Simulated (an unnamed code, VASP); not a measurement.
## PbF2 in VASP and in the unnamed code

File INCAR:

```
ALGO = Normal ; EDIFF = 1E-7
ENCUT = 520 ; GGA = PE
ISIF = 2 ; ISMEAR = -1
LASPH = T ; LCHARG = T
LELF = T ; LREAL = F
LVHAR = T ; LWAVE = F
NBANDS = 21 ; NELM = 80
PREC = Accurate ; SIGMA = 0.02
```

Contents of KPOINTS:

```
k-points
0
Gamma
  8 8 8
```

Contents of POSCAR:

```
PbF2
1.0
    0.0000000000      2.9938918508      2.9264370769
    2.9938918508      0.0000000000      2.9264370769
    2.9938918508      2.9938918508      0.0000000000
Pb F
1 2
Direct
    0.0000000000      0.0000000000      0.0000000000
    0.2500000000      0.2500000000      0.2500000000
    0.7500000000      0.7500000000      0.7500000000
```

Input for the unnamed code:

```yaml
crystal:
  lattice:
    - [0.0, 2.9938918508, 2.9264370769]
    - [2.9938918508, 0.0, 2.9264370769]
    - [2.9938918508, 2.9938918508, 0.0]
  atoms:
    - { symbol: Pb, position: [0.0, 0.0, 0.0] }
    - { symbol: F, position: [0.25, 0.25, 0.25] }
    - { symbol: F, position: [0.75, 0.75, 0.75] }
kpoints:
  mp_grid: { grid: [8, 8, 8] }
  band_path:
    path:
      - [0.0, 0.0, 0.0]
      - [0.5, 0.0, 0.5]
      - [0.625, 0.25, 0.625]
      - [0.375, 0.375, 0.75]
      - [0.5, 0.5, 0.5]
      - [0.5, 0.25, 0.75]
      - [0.25, -0.25, -0.5]
      - [0.5, 0.5, 0.0]
    npoints: 1
hamiltonian:
  xc: pbe
scf:
  occupations: { method: fermi_dirac, width: 0.02 }
  n_extra_bands: 4
output:
  forces: true
  stress: true
  eigenvalues: true
```

Change from the starting cell: epitaxial_xy strain +1.1%.

Alike in both runs: task single point; functional PBE; k mesh 8 × 8 × 8; occupations fermi-dirac, width 0.02 eV; no spin polarisation.

|  | VASP | unnamed code |
| --- | --- | --- |
| version | VASP 6.6.1 | unnamed code |
| potentials or method | VASP PAW PBE potentials, release 64 (Pb_d, F) | plane waves, PAW |
| plane-wave cutoff (eV) | 520 | 420 |
| valence electrons in the cell | 28 | 28 |

The unnamed code gave:

| Item | Value |
| --- | --- |
| gap on the k mesh at the Fermi level (eV) | 4.33 |
| pressure (GPa) | 2.1 |
| traceless stress, the component that is largest in VASP (GPa) | 0.80 |

Problem. What did VASP give for the same quantities?

Solution. gap on the k mesh at the Fermi level (eV): 4.33; pressure (GPa): 1.9; traceless stress, the component that is largest in VASP (GPa): 0.80.

With one functional, cell and mesh, what is left measures potentials, basis and numerics.

Spin-orbit coupling is off throughout.

Cost of the runs:

- unnamed code: 1.2 s of wall time on 4 threads of an Arm Neoverse V1, started by `dft run input.yaml --threads 4 --pin off --max-ram 3686MiB --backend cpu --events-out ev --progress --plain --runs-dir out`.

Each run was timed once on a shared host, so it is rough. A run may also have computed things that aren't shown. The unnamed code was a development build.
